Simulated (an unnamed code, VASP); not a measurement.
# One calculation of TlO2, two programs

INCAR

```
SYSTEM = TlO2
  ALGO = Normal
  EDIFF = 1E-7
  EDIFFG = -0.04
  ENCUT = 1340
  GGA = PE
  GGA_COMPAT = .FALSE.
  IBRION = 2
  ISIF = 3
  ISMEAR = 0
  LASPH = .TRUE.
  LCHARG = .FALSE.
  LREAL = .FALSE.
  LWAVE = .FALSE.
  NELM = 120
  NELMIN = 4
  NSW = 90
  PREC = Accurate
  SIGMA = 0.1
```

The input KPOINTS:

```
k-points
0
G
  4 4 4
  0 0 0
```

File POSCAR:

```
TlO2
1.0
    0.0000000000      3.8296305693      3.9261450980
    3.5448176910      0.0000000000      3.9261450980
    3.5448176910      3.8296305693      0.0000000000
Tl O
2 4
Direct
    0.2500000000      0.2500000000      0.7500000000
    0.7500000000      0.7500000000      0.2500000000
    0.3692137924      0.6307862076      0.3692137924
    0.6307862076      0.3692137924      0.6307862076
    0.8608805197      0.1391194803      0.8608805197
    0.1391194803      0.8608805197      0.1391194803
```

Input for the unnamed code:

```yaml
crystal:
  lattice:
    - [0.0, 3.8296305693, 3.926145098]
    - [3.544817691, 0.0, 3.926145098]
    - [3.544817691, 3.8296305693, 0.0]
  atoms:
    - { symbol: Tl, position: [0.25, 0.25, 0.75] }
    - { symbol: Tl, position: [0.75, 0.75, 0.25] }
    - { symbol: O, position: [0.3692137924, 0.6307862076, 0.3692137924] }
    - { symbol: O, position: [0.6307862076, 0.3692137924, 0.6307862076] }
    - { symbol: O, position: [0.8608805197, 0.1391194803, 0.8608805197] }
    - { symbol: O, position: [0.1391194803, 0.8608805197, 0.1391194803] }
basis:
  ecutwfc: 420
kpoints:
  mp_grid: { grid: [4, 4, 4] }
hamiltonian:
  xc: pbe
scf:
  occupations: { method: gaussian, width: 0.1 }
  lower_state_search: "off"
output:
  forces: true
  stress: true
  eigenvalues: true
relax:
  adjacent_minimum: "off"
  f_tol: 0.04
  max_steps: 70
  cell: { stress_tol: 0.4 }
```

Alike in both runs: task relaxation of cell and atoms; functional PBE; k mesh 4 × 4 × 4; occupations gaussian, width 0.1 eV; no spin polarisation.

|  | VASP | unnamed code |
| --- | --- | --- |
| version | VASP 6.6.1 | unnamed code |
| potentials or method | VASP PAW PBE potentials, release 64 (Tl_d, O_h), cutoff 1340 eV | scalar-relativistic, plane waves, PAW |
| valence electrons in the cell | 50 | 50 |

```tsv
	VASP	unnamed code	unnamed code less VASP
gap on the k mesh at the Fermi level, each at its own relaxed structure (eV)	none	none	-
relaxed volume (Å³/atom)	22.90	21.91	-0.995
relaxed length of the cell vector where the two differ most in proportion (Å)	5.584	5.463	-0.1209
```

A gap of «none» marks a metal or a gap that the smearing closes.

The k mesh is coarse, so the values compare programs but aren't converged. Spin-orbit coupling is off throughout. Noted on VASP's run: the volume moved by over 15 %.

Cost of the runs:

- unnamed code: 27 s of wall time on 1 thread of an Intel Xeon 6975P-C (Granite Rapids), started by `dft run input.yaml --threads 1 --pin off --max-ram 2560MiB --backend cpu --events-out ev --progress --plain --runs-dir out`.

Each run was timed once on a host shared with other jobs, which can slow it. The unnamed code's time covers its whole relaxation, of 13 steps. The unnamed code was a development build.
